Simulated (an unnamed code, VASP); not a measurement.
SnO2 in VASP and in the unnamed code

```xyz
6
Lattice="4.8278 0.0000 0.0000 0.0000 4.8278 0.0000 0.0000 0.0000 3.2379" Properties=species:S:1:pos:R:3 pbc="T T T"
Sn    2.4139    2.4139    1.6190
Sn    0.0000    0.0000    0.0000
O     1.4801    1.4804    0.0000
O     3.8940    0.9336    1.6190
O     0.9338    3.8943    1.6190
O     3.3477    3.3475    0.0000
```

Alike in both runs: task single point; functional PBE; k mesh 6 × 6 × 10; occupations gaussian, width 0.05 eV; no spin polarisation.

|  | VASP | unnamed code |
| --- | --- | --- |
| version | VASP 6.6.1 | unnamed code |
| potentials or method | VASP PAW PBE potentials, release 64 (Sn_d, O) | scalar-relativistic, plane waves, PAW |
| plane-wave cutoff (eV) | 520 | 520 |
| valence electrons in the cell | 52 | 52 |

```csv
,VASP,unnamed code,unnamed code less VASP
gap on the k mesh at the Fermi level (eV),0.67,0.68,+0.014
least direct gap on the mesh (eV),0.67,0.68,+0.014
pressure (GPa),0.6,0.0,-0.60
"traceless stress, the component that is largest in VASP (GPa)",0.21,0.00,-0.216
rms of the force components (eV/Å),0.009,0.000,-0.0093
```

Atom by atom the forces differ by 0.009 eV/Å (rms over components).

How long it took:

- unnamed code: 3.7 s of wall time on 2 threads of an AMD EPYC 9R45 (Zen 5), started by `dft run input.yaml --threads 2 --pin off --max-ram 4096MiB --backend cpu --events-out ev --progress --plain --runs-dir out`.

Each time is that of a single run on a host shared with other jobs, which can slow it. A time includes anything else that the run computed. The unnamed code was a development build.
